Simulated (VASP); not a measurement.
Set up this calculation in VASP 6.6.1, as the native input.

```
Task                   : single point
Functional             : PBEsol
Potentials or basis    : VASP PAW PBE potentials, release 64 (Li_sv, H)
Cutoff                 : 750 eV
k mesh                 : 10 × 10 × 10
Occupations            : gaussian, width 0.01 eV
Spin                   : no spin polarisation
Dipole correction      : no
Further INCAR settings : ALGO = Normal; EDIFF = 1e-06; NBANDS = 9
```

The structure of LiH lies in POSCAR:

```
LiH
1.0
    1.9903724907      1.9903724907      0.0000000000
   -1.9903724907      1.9903724907      0.0000000000
    0.0000000000      1.9903724907      1.9903724907
Li H
1 1
Direct
    0.0000000000      0.0000000000      0.0000000000
    0.5000000000      0.5000000000      0.0000000000
```

The input as run:

INCAR

```
PREC     = Accurate       # precision mode
ENCUT    = 750            # plane-wave cutoff, eV
EDIFF    = 1E-6           # SCF threshold, eV
ISMEAR   = 0              # smearing method
SIGMA    = 0.01           # smearing width, eV
LREAL    = False          # projectors in reciprocal space
LASPH    = True           # aspherical terms in the spheres
NELM     = 120            # most SCF steps
ALGO     = Normal         # electronic algorithm
ISIF     = 2              # what is computed and relaxed
LWAVE    = False          # write WAVECAR
LCHARG   = False          # write CHGCAR
GGA      = PS             # functional
NBANDS   = 9              # bands
GGA_COMPAT= False
```

KPOINTS

```
Automatic mesh
0
Gamma
  10 10 10
```

Potentials or basis: VASP PAW PBE potentials, release 64 (Li_sv, H).

The run is started by

```bash
$ cat potpaw_PBE.64/Li_sv/POTCAR potpaw_PBE.64/H/POTCAR > POTCAR
$ mpirun -np 1 vasp_std > vasp.out
```

It gave:

```json
{
  "Pressure": "-0.1 GPa",
  "Band gap on the k mesh": "2.73 eV"
}
```

Caveat: the PAW data sets were made with another functional, which shifts forces and pressure a little.

Run time: 6 s on 1 thread of Intel(R) Xeon(R) Platinum 8488C (Sapphire Rapids), with other jobs on the host, peak memory 0.15 GiB.
